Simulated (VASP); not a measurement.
# Sc2Al3As3 (P4/mmm) in VASP: single point with PBE

Aim: the single point of Sc2Al3As3 with PBE.

Program: VASP 6.6.1. These are calculated values, not measurements. Logs are shortened: lines on timing, memory, paths and dates and some standing lists are left out, and cuts for length are marked.

## (1) The cell of the first run

Symmetry: P4/mmm, No. 123, tetragonal system. The conventional cell has a = 3.983 Å, b = 3.983 Å, c = 9.720 Å, α = 90.00°, β = 90.00°, γ = 90.00°. Sc (site symmetry 4mm) has 5 As at 2.74 to 2.82 Å and 4 Al at 2.91 Å within 3.6 Å. Within 3.6 Å of Al (site symmetry 4/mmm) lie 6 As at 2.75 to 2.82 Å. Al (site symmetry mmm) has 4 Al at 2.82 Å and 4 As at 2.90 Å and 4 Sc at 2.91 Å within 3.7 Å. Within 3.6 Å of As (site symmetry 4mm) lie 5 Al at 2.75 to 2.90 Å and 4 Sc at 2.82 Å. As (site symmetry 4/mmm) has 2 Sc at 2.74 Å and 4 Al at 2.82 Å within 3.6 Å.

## (2) Single point, PBE

INCAR reads:

```
ALGO = Normal
EDIFF = 1E-6
ENCUT = 500
GGA = PE
GGA_COMPAT = F
ISIF = 2
ISMEAR = 0
LASPH = T
LCHARG = F
LREAL = F
LWAVE = F
NBANDS = 33
NELM = 120
PREC = Accurate
SIGMA = 0.2
```

KPOINTS reads:

```
k-points
0
Gamma
  4 4 2
```

POSCAR reads:

```
Sc2Al3As3
1.0
    3.9827081833      0.0000000000      0.0000000000
    0.0000000000      3.9827081833      0.0000000000
    0.0000000000      0.0000000000      9.7196875557
Sc Al As
2 3 3
Direct
    0.5000000000      0.5000000000      0.7177140752
    0.5000000000      0.5000000000      0.2822859248
    0.0000000000      0.0000000000      0.0000000000
    0.0000000000      0.5000000000      0.5000000000
    0.5000000000      0.0000000000      0.5000000000
    0.0000000000      0.0000000000      0.7172049047
    0.0000000000      0.0000000000      0.2827950953
    0.5000000000      0.5000000000      0.0000000000
```

Potentials or basis: VASP PAW PBE potentials, release 64 (Sc_sv, Al, As).

On the command line:

```sh
> cat potpaw_PBE.64/Sc_sv/POTCAR potpaw_PBE.64/Al/POTCAR potpaw_PBE.64/As/POTCAR > POTCAR
> mpirun -np 1 vasp_std > vasp.out
```

OUTCAR:

```text
EDIFF = 1E-6
   ENCUT = 500
   GGA = PE
   ISIF = 2
   ISMEAR = 0
   LASPH = T
   LREAL = F
   NELM = 120
   PREC = Accurate

 ion  position               nearest neighbor table
   1  0.500  0.500  0.718-   8 2.74   6 2.82   6 2.82   6 2.82   6 2.82   4 2.91   4 2.91   5 2.91
                             5 2.91
   2  0.500  0.500  0.282-   8 2.74   7 2.82   7 2.82   7 2.82   7 2.82   4 2.91   4 2.91   5 2.91
                             5 2.91
   3  0.000  0.000  0.000-   6 2.75   7 2.75   8 2.82   8 2.82   8 2.82   8 2.82
   4  0.000  0.500  0.500-   5 2.82   5 2.82   5 2.82   5 2.82   6 2.90   7 2.90   7 2.90   6 2.90
                             1 2.91   2 2.91   1 2.91   2 2.91
   5  0.500  0.000  0.500-   4 2.82   4 2.82   4 2.82   4 2.82   7 2.90   6 2.90   7 2.90   6 2.90
                             1 2.91   1 2.91   2 2.91   2 2.91
   6  0.000  0.000  0.717-   3 2.75   1 2.82   1 2.82   1 2.82   1 2.82   4 2.90   5 2.90   5 2.90
                             4 2.90
   7  0.000  0.000  0.283-   3 2.75   2 2.82   2 2.82   2 2.82   2 2.82   4 2.90   5 2.90   5 2.90
                             4 2.90
   8  0.500  0.500  0.000-   1 2.74   2 2.74   3 2.82   3 2.82   3 2.82   3 2.82

  LATTYP: Found a simple tetragonal cell.
 ALAT       =     3.9827081833
 C/A-ratio  =     2.4404719373

  Lattice vectors:

 A1 = (   3.9827081833,   0.0000000000,   0.0000000000)
 A2 = (   0.0000000000,   3.9827081833,   0.0000000000)
 A3 = (   0.0000000000,   0.0000000000,   9.7196875557)

Analysis of symmetry for initial positions (statically):
=====================================================================
 Subroutine PRICEL returns:
 Original cell was already a primitive cell.

 Routine SETGRP: Setting up the symmetry group for a
 simple tetragonal supercell.

 Subroutine GETGRP returns: Found 16 space group operations
 (whereof 16 operations were pure point group operations)
 out of a pool of 16 trial point group operations.

The static configuration has the point symmetry D_4h.

Analysis of symmetry for dynamics (positions and initial velocities):
=====================================================================
 Subroutine PRICEL returns:
 Original cell was already a primitive cell.

 Routine SETGRP: Setting up the symmetry group for a
 simple tetragonal supercell.

 Subroutine GETGRP returns: Found 16 space group operations
 (whereof 16 operations were pure point group operations)
 out of a pool of 16 trial point group operations.

The dynamic configuration has the point symmetry D_4h.

 Subroutine INISYM returns: Found 16 space group operations
 (whereof 16 operations are pure point group operations),
 and found     1 'primitive' translations

----------------------------------------------------------------------------------------

                                     Primitive cell

  volume of cell :     154.1733

  direct lattice vectors                    reciprocal lattice vectors
     3.982708183  0.000000000  0.000000000     0.251085431  0.000000000  0.000000000
     0.000000000  3.982708183  0.000000000     0.000000000  0.251085431  0.000000000
     0.000000000  0.000000000  9.719687556     0.000000000  0.000000000  0.102883966

  length of vectors
     3.982708183  3.982708183  9.719687556     0.251085431  0.251085431  0.102883966

  position of ions in fractional coordinates (direct lattice)
     0.500000000  0.500000000  0.717714075
     0.500000000  0.500000000  0.282285925
     0.000000000  0.000000000  0.000000000
     0.000000000  0.500000000  0.500000000
     0.500000000  0.000000000  0.500000000
     0.000000000  0.000000000  0.717204905
     0.000000000  0.000000000  0.282795095
     0.500000000  0.500000000  0.000000000

  ion indices of the primitive-cell ions
   primitive index   ion index
                 1           1
                 2           2
                 3           3
                 4           4
                 5           5
                 6           6
                 7           7
                 8           8

----------------------------------------------------------------------------------------

 KPOINTS: k-points

Automatic generation of k-mesh.
 Grid dimensions read from file:
 generate k-points for:    4    4    2

 Generating k-lattice:

  Cartesian coordinates                     Fractional coordinates (reciprocal lattice)
     0.062771358  0.000000000  0.000000000     0.250000000  0.000000000  0.000000000
     0.000000000  0.062771358  0.000000000     0.000000000  0.250000000  0.000000000
     0.000000000  0.000000000  0.051441983     0.000000000  0.000000000  0.500000000

  Length of vectors
     0.062771358  0.062771358  0.051441983

  Shift w.r.t. Gamma in fractional coordinates (k-lattice)
     0.000000000  0.000000000  0.000000000

 Subroutine IBZKPT returns following result:
 ===========================================

 Found     12 irreducible k-points:

 Following reciprocal coordinates:
            Coordinates               Weight
  0.000000  0.000000  0.000000      1.000000
  0.250000  0.000000  0.000000      4.000000
  0.500000  0.000000  0.000000      2.000000
  0.250000  0.250000  0.000000      4.000000
  0.500000  0.250000  0.000000      4.000000
  0.500000  0.500000  0.000000      1.000000
  0.000000  0.000000  0.500000      1.000000
  0.250000  0.000000  0.500000      4.000000
  0.500000  0.000000  0.500000      2.000000
  0.250000  0.250000  0.500000      4.000000
  0.500000  0.250000  0.500000      4.000000
  0.500000  0.500000  0.500000      1.000000
   k-points           NKPTS =     12   k-points in BZ     NKDIM =     12   number of bands    NBANDS=     33
   number of dos      NEDOS =    301   number of ions     NIONS =      8
   total plane-waves  NPLWV =  64800
   dimension x,y,z NGX =    30 NGY =   30 NGZ =   72
   dimension x,y,z NGXF=    60 NGYF=   60 NGZF=  144
   ions per type =               2   3   3
   NGX,Y,Z   is equivalent  to a cutoff of  12.52, 12.52, 12.31 a.u.
   NGXF,Y,Z  is equivalent  to a cutoff of  25.05, 25.05, 24.63 a.u.
 SYSTEM =  unknown system
   PREC   = accura    normal or accurate (medium, high low for compatibility)
   ISTART =      0    job   : 0-new  1-cont  2-samecut
   ICHARG =      2    charge: 1-file 2-atom 10-const
   ISPIN  =      1    spin polarized calculation?
   LNONCOLLINEAR =      F non collinear calculations
   LSORBIT =      F    spin-orbit coupling
   LASPH  =      T    aspherical Exc in radial PAW
   ENCUT  =  500.0 eV  36.75 Ry    6.06 a.u.   7.26  7.26 17.72*2*pi/ulx,y,z
   NELM   =    120;   NELMIN=  2; NELMDL= -5     # of ELM steps
   EDIFF  = 0.1E-05   stopping-criterion for ELM
   LREAL  =      F    real-space projection
   EDIFFG = 0.1E-04   stopping-criterion for IOM
   NSW    =      0    number of steps for IOM
   IBRION =     -1    ionic relax: 0-MD 1-quasi-New 2-CG
   NFREE  =      0    steps in history (QN), initial steepest desc. (CG)
   ISIF   =      2    stress and relaxation
   ISYM   =      2    0-nonsym 1-usesym 2-fastsym
   POTIM  = 0.5000    time-step for ionic-motion
   TEBEG  =    0.0;   TEEND  =   0.0 temperature during run
   PSTRESS=    0.0 pullay stress
   NELECT =      46.0000    total number of electrons
   NUPDOWN=      -1.0000    fix difference up-down
   EMIN   =  10.00;   EMAX   =-10.00  energy-range for DOS
   EFERMI =   0.00;   METHOD = LEGACY
   ISMEAR =     0;   SIGMA  =   0.20  broadening in eV -4-tet -1-fermi 0-gaus
   EFERMI_NEDOS =   21; number of points for ismear=-14 and -15
   IALGO  =     38    algorithm
   IMIX   =      4    mixing-type and parameters
     AMIX     =   0.40;   BMIX     =  1.00
     AMIX_MAG =   1.60;   BMIX_MAG =  1.00
  volume/ion in A,a.u.               =      19.27       130.05
  Fermi-wavevector in a.u.,A,eV,Ry     =   1.093934  2.067235 16.281970  1.196691
  Thomas-Fermi vector in A             =   2.230229
   LORBIT       =      0    0 simple, 1 ext, 2 COOP (PROOUT), +10 PAW based schemes
   GGA     = PE    functional components
   LHFCALC =     F    Hartree Fock is set to
   AEXX    =    0.0000 exact exchange contribution
   IVDW    =     0    specifies the selected vdW correction
   LEPSILON=     F    determine dielectric tensor
   LRPA    =     F    only Hartree local field effects (RPA)
 non-spin polarized calculation
 Gauss-broadening in eV      SIGMA  =   0.20
  energy-cutoff  :      500.00
  volume of cell :      154.17
 maximum number of plane-waves:      3940
 NGX is ok and might be reduce to    30

 number of electron      46.0000007 magnetization

 Free energy of the ion-electron system (eV)
  ---------------------------------------------------
  ext. energy  EPLUGINS =         0.00000000
  ---------------------------------------------------
  free energy    TOTEN  =       -41.84077343 eV

  energy without entropy =      -41.76360312  energy(sigma->0) =      -41.80218828

 E-fermi :   6.1552     XC(G=0): -10.2383

 val. band max:        6.1434924057   @ k =   0.2500   0.2500   0.5000
 cond. band min:       6.2459293728   @ k =   0.2500   0.0000   0.0000
 fundamental gap:      0.1024369671
 Fermi energy:         6.1551619594

 k-point     1 :       0.0000    0.0000    0.0000
  band No.  band energies     occupation
      1     -43.5737      2.00000
      2     -43.5733      2.00000
      3     -22.2553      2.00000
      4     -22.2553      2.00000
      5     -22.2545      2.00000
      6     -22.2545      2.00000
[... 25 lines left out ...]
     32       8.4775      0.00000
     33       8.8785      0.00000

 k-point     2 :       0.2500    0.0000    0.0000
  band No.  band energies     occupation
      1     -43.5729      2.00000
      2     -43.5725      2.00000
      3     -22.2754      2.00000
      4     -22.2741      2.00000
      5     -22.2522      2.00000
      6     -22.2514      2.00000
[... 25 lines left out ...]
     32       8.9530      0.00000
     33       9.3566      0.00000
[... 322 lines left out ...]
     32       8.7176      0.00000
     33       9.2993      0.00000

 k-point    12 :       0.5000    0.5000    0.5000
  band No.  band energies     occupation
      1     -43.5702      2.00000
      2     -43.5699      2.00000
      3     -22.2871      2.00000
      4     -22.2871      2.00000
      5     -22.2857      2.00000
      6     -22.2857      2.00000
[... 25 lines left out ...]
     32       8.4862      0.00000
     33       8.9712      0.00000

------------------------ aborting loop because EDIFF is reached ----------------------------------------

  FORCE on cell =-STRESS in cart. coord.  units (eV):
  Direction    XX          YY          ZZ          XY          YZ          ZX
  --------------------------------------------------------------------------------------
  -------------------------------------------------------------------------------------
  Total        0.0669559      0.0669559     -0.0055861      0.0000000      0.0000000      0.0000000
  in kB        0.6958089      0.6958089     -0.0580513      0.0000000      0.0000000      0.0000000
  external PRESSURE =       0.4445222 kB  Pullay stress =       0.0000000 kB

 VOLUME and BASIS-vectors are now :
 -----------------------------------------------------------------------------
  energy-cutoff  :      500.00
  volume of cell :      154.17
      direct lattice vectors                 reciprocal lattice vectors
     3.982708183  0.000000000  0.000000000     0.251085431  0.000000000  0.000000000
     0.000000000  3.982708183  0.000000000     0.000000000  0.251085431  0.000000000
     0.000000000  0.000000000  9.719687556     0.000000000  0.000000000  0.102883966

 POSITION                                       TOTAL-FORCE (eV/Angst)
 -----------------------------------------------------------------------------------
      1.99135      1.99135      6.97596         0.000000      0.000000     -0.009915
      1.99135      1.99135      2.74373         0.000000     -0.000000      0.009915
      0.00000      0.00000      0.00000         0.000000      0.000000      0.000000
      0.00000      1.99135      4.85984         0.000000      0.000000      0.000000
      1.99135      0.00000      4.85984         0.000000      0.000000      0.000000
      0.00000      0.00000      6.97101        -0.000000      0.000000      0.043431
      0.00000      0.00000      2.74868         0.000000      0.000000     -0.043431
      1.99135      1.99135      0.00000         0.000000      0.000000      0.000000
 -----------------------------------------------------------------------------------
    total drift:                                0.000000      0.000000     -0.000000

  FREE ENERGIE OF THE ION-ELECTRON SYSTEM (eV)
  ---------------------------------------------------
  free  energy   TOTEN  =       -41.8407734263 eV

  energy  without entropy=      -41.7636031245  energy(sigma->0) =      -41.80218828
```

Wall time 45 s (1 thread of Intel Xeon 8481C, shared host); peak memory 0.26 GiB.

What came out:

- Free energy: -41.8408 eV
- Pressure: 0.0 GPa
- Largest force: 0.043 eV/Å
- Band gap on the k mesh: zero (bands 23 and 24 overlap by 1.07 eV)

Forces in eV/Å, atoms in the order of the input:
```
Sc   0.000  0.000 -0.010
Sc   0.000  0.000  0.010
Al   0.000  0.000  0.000
Al   0.000  0.000  0.000
Al   0.000  0.000  0.000
As   0.000  0.000  0.043
As   0.000  0.000 -0.043
As   0.000  0.000  0.000
```

Caveat: the k points lie up to 0.39 Å⁻¹ apart, too coarse for converged energies and pressures of a metal.

The gap in the log of VASP goes by the Fermi energy; the results here count the filled bands.